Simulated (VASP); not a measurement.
The system is LiY.

```
CELL_PARAMETERS angstrom
4.75500 0.00000 0.00000
0.00000 4.75500 0.00000
0.00000 0.00000 4.75500
ATOMIC_POSITIONS crystal
Li 0.00000 0.00000 0.00000
Li 0.00000 0.50000 0.50000
Y 0.50000 0.00000 0.50000
Y 0.50000 0.50000 0.00000
```

| Quantity | Value |
| --- | --- |
| Program | VASP 6.6.1 |
| Task | relaxation of cell and atoms |
| Functional | LDA |
| Potentials or basis | VASP PAW LDA potentials, release 64 (Li_sv, Y_sv) |
| Cutoff | 600 eV |
| k mesh | 9 × 9 × 9 |
| Occupations | gaussian, width 0.05 eV |
| Spin | no spin polarisation |

At the start: pressure -2.9 GPa; volume 26.88 Å³/atom.

How do energy, volume and symmetry change on relaxing?

Over 23 steps the energy falls by 81.2 meV/atom and the volume is 23.81 Å³/atom (-11.4 %); space group P4/mmm (No. 123, to 0.1 Å) before, Pm-3m (No. 221, to 0.1 Å).

The path:
| step | energy change (eV) | largest force (eV/Å) | pressure (GPa) | volume (Å³) |
| --- | --- | --- | --- | --- |
| 1 | 0.0000 | 0.0000 | -2.91 | 107.51 |
| 2 | -0.1010 | 0.0000 | -1.34 | 100.10 |
| 3 | -0.1226 | 0.0000 | -0.08 | 95.64 |
| 4 | -0.1227 | 0.0000 | 0.02 | 95.27 |
| 5 | -0.1227 | 0.0000 | 0.11 | 95.03 |
| 6 | -0.1265 | 0.0000 | 0.13 | 94.92 |
| 7 | -0.1394 | 0.0000 | 0.19 | 94.57 |
| 8 | -0.1722 | 0.0000 | 0.38 | 93.74 |
| 9 | -0.2563 | 0.0000 | 1.19 | 91.54 |
| 10 | -0.1578 | 0.0000 | 4.41 | 84.88 |
| 11 | -0.2787 | 0.0000 | 2.35 | 89.33 |
| 12 | -0.2804 | 0.0000 | 2.33 | 89.39 |
| 13 | -0.2850 | 0.0000 | 2.29 | 89.58 |
| 14 | -0.2914 | 0.0000 | 2.14 | 89.93 |
| 15 | -0.2936 | 0.0000 | 1.84 | 90.57 |
| 16 | -0.2984 | 0.0000 | 1.68 | 90.95 |
| 17 | -0.3105 | 0.0000 | 1.22 | 92.08 |
| 18 | -0.3234 | 0.0000 | 0.29 | 94.37 |
| 19 | -0.3245 | 0.0000 | -0.03 | 95.24 |
| 20 | -0.3245 | 0.0000 | -0.08 | 95.34 |
| 21 | -0.3246 | 0.0000 | -0.07 | 95.33 |
| 22 | -0.3246 | 0.0000 | -0.06 | 95.30 |
| 23 | -0.3247 | 0.0000 | -0.03 | 95.24 |

Final structure:
```
Li Y
1.0
     3.67003    0.00000    0.00000
     0.00000    5.09406    0.00000
     0.00000    0.00000    5.09406
Li Y
2 2
Direct
  0.00000 0.00000 0.00000
  0.00000 0.50000 0.50000
  0.50000 0.00000 0.50000
  0.50000 0.50000 0.00000
```

Caveat: the cutoff is under 1.25 times the usual one of these potentials, so pressure, stress and relaxed cells hold a basis-set (Pulay) error; a cell axis changed by over 15 % at a fixed basis, so the end point is rough.

Time and hardware: the LDA cell relaxation behind this (4 atoms in its input) took 60 min of wall time on one MPI rank of AMD EPYC 7R43 (Zen 3). The command was `mpirun -np 1 vasp_std > vasp.out`. The host was shared with other jobs.
